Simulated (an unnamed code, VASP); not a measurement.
## BN: VASP beside the unnamed code

File INCAR:

```
SYSTEM = BN
PREC = Accurate ; ENCUT = 520
EDIFF = 1E-7 ; ISMEAR = 0
SIGMA = 0.02 ; LREAL = .FALSE.
LASPH = .TRUE. ; NELM = 120
ALGO = Normal ; ISIF = 2
LWAVE = .FALSE. ; LCHARG = .FALSE.
GGA = CA ; IBRION = 2
NSW = 60 ; EDIFFG = -0.002
GGA_COMPAT = .FALSE. ; NELMIN = 4
```

KPOINTS

```
regular mesh
0
G
  9 9 6
  0 0 0
```

POSCAR

```
BN
1.0
    2.5132336177      0.0000000000      0.0000000000
   -1.2566168088      2.1765241585      0.0000000000
    0.0000000000      0.0000000000      4.2369422297
B N
2 2
Direct
    0.3333333333      0.6666666667     -0.0002034900
    0.6666666667      0.3333333333      0.4997965100
    0.3333333333      0.6666666667      0.3742034900
    0.6666666667      0.3333333333      0.8742034900
```

Input for the unnamed code:

```yaml
crystal:
  lattice:
    - [2.5132336177, 0.0, 0.0]
    - [-1.2566168088, 2.1765241585, 0.0]
    - [0.0, 0.0, 4.2369422297]
  atoms:
    - { symbol: B, position: [0.3333333333, 0.6666666667, -0.00020349] }
    - { symbol: B, position: [0.6666666667, 0.3333333333, 0.49979651] }
    - { symbol: "N", position: [0.3333333333, 0.6666666667, 0.37420349] }
    - { symbol: "N", position: [0.6666666667, 0.3333333333, 0.87420349] }
basis:
  ecutwfc: 420
kpoints:
  mp_grid: { grid: [9, 9, 6] }
hamiltonian:
  xc: lda
  pseudopotentials: { kind: paw, paw: { folder: soft_1 } }
scf:
  occupations: { method: gaussian, width: 0.02 }
output:
  forces: true
  stress: true
  eigenvalues: true
relax:
  adjacent_minimum: "off"
  f_tol: 0.002
  max_steps: 40
```

Change from the starting cell: strained cell.

Alike in both runs: task relaxation of the atoms; functional LDA; k mesh 9 × 9 × 6; occupations gaussian, width 0.02 eV; no spin polarisation.

|  | VASP | unnamed code |
| --- | --- | --- |
| version | VASP 6.6.1 | unnamed code |
| potentials or method | VASP PAW LDA potentials, release 64 (B, N), cutoff 520 eV | scalar-relativistic, plane waves, PAW |
| valence electrons in the cell | 16 | 16 |

|  | VASP | unnamed code | unnamed code less VASP |
| --- | --- | --- | --- |
| gap on the k mesh at the Fermi level, each at its own relaxed structure (eV) | 4.84 | 4.86 | +0.025 |

LDA's correlation is that of Perdew and Zunger in VASP and of Perdew and Wang (1992) in the unnamed code. The unnamed code's warnings: stress scf threshold loose.

Time and hardware:

|  | VASP | unnamed code |
| --- | --- | --- |
| wall time | not given | 1.4 s |
| run on | 1 core | 4 threads |
| processor | Intel Xeon 6975P-C | Intel Xeon Platinum 8259CL (Skylake/Cascade Lake) |
| launch command | `mpirun -np 1 vasp_std > vasp.out` | `dft run input.yaml --threads 4 --pin off --max-ram 10240MiB --backend cpu --events-out ev --progress --plain --runs-dir out` |

Each run was timed once on a shared host, so it is rough. The unnamed code's time covers its whole relaxation, of 3 steps. The unnamed code was a development build.
